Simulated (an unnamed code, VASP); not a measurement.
## Two plane-wave programs on MnS

```
Mn S
1.0
     0.00000    2.61225    2.61225
     2.61225    0.00000    2.61225
     2.61225    2.61225    0.00000
Mn S
1 1
Cartesian
  0.0000 0.0000 0.0000
  2.6122 2.6122 2.6122
```

Alike in both runs: task single point; functional LDA; k mesh 6 × 6 × 6; occupations gaussian, width 0.05 eV; non-collinear spin, spin-orbit coupling.

```csv
,VASP,unnamed code
version,VASP 6.6.1,unnamed code
potentials or method,"VASP PAW LDA potentials, release 64 (Mn_sv, S)","plane waves, PAW"
plane-wave cutoff (eV),680,420
valence electrons in the cell,21,21
```

The unnamed code gave:

* pressure (GPa): -12.2
* net moment per atom (μB): 2.28

Task: Estimate VASP's values.

Result: Pressure (GPa): -13.7; net moment per atom (μB): 2.23.

LDA's correlation is that of Perdew and Zunger in VASP and of Perdew and Wang (1992) in the unnamed code. The unnamed code's warnings: stress scf threshold loose.

Cost of the runs:

- unnamed code: 13 s of wall time on 2 threads of an Intel Xeon 6975P-C (Granite Rapids), started by `dft run input.yaml --threads 2 --pin off --max-ram 3072MiB --backend cpu --events-out ev --progress --plain --runs-dir out`.

Each time is that of a single run on a shared host, so it is rough. A run may also have computed things that aren't shown. The unnamed code was a development build.
